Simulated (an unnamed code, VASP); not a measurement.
## One calculation of KSrBr3, two programs

```
CELL_PARAMETERS angstrom
5.99743 0.00000 0.00000
0.00000 5.93805 0.00000
0.00000 0.00000 5.93805
ATOMIC_POSITIONS crystal
K 0.00000 0.00000 0.00000
Sr 0.50000 0.50000 0.50000
Br 0.50000 0.50000 0.00000
Br 0.50000 0.00000 0.50000
Br 0.00000 0.50000 0.50000
```

Change from the starting cell: uniaxial_x strain +1.0%.

Alike in both runs: task single point; functional HSE06; k mesh 4 × 4 × 4; no spin polarisation.

|  | VASP | unnamed code |
| --- | --- | --- |
| version | VASP 6.6.1 | unnamed code |
| potentials or method | VASP PAW PBE potentials, release 64 (K_sv, Sr_sv, Br) | plane waves, PAW |
| plane-wave cutoff (eV) | 520 | 420 |
| occupations | gaussian, width 0.01 eV | fixed |
| valence electrons in the cell | 40 | 40 |

The unnamed code gave:

- gap on the k mesh at the Fermi level (eV): 4.84
- pressure (GPa): 0.0
- traceless stress, the component that is largest in VASP (GPa): -0.24

**Question.** Which values does VASP return?

**Answer.** gap on the k mesh at the Fermi level (eV): 4.84; pressure (GPa): 0.1; traceless stress, the component that is largest in VASP (GPa): -0.25.

The unnamed code's warnings: stress exchange threshold loose, stress scf threshold loose.

Time and hardware:

|  | VASP | unnamed code |
| --- | --- | --- |
| wall time | not given | 165 s |
| run on | 4 cores (one MPI rank each) | 2 threads |
| processor | Intel Xeon 6975P-C (Granite Rapids) | Intel Xeon 6975P-C (Granite Rapids) |
| launch command | `mpirun -np 4 vasp_std > vasp.out` | `dft run input.yaml --threads 2 --pin off --max-ram 2211MiB --backend cpu --events-out ev --progress --plain --runs-dir out` |

Each run was timed once on a shared host, so it is rough. A run may also have computed things that aren't shown. The unnamed code was a development build.
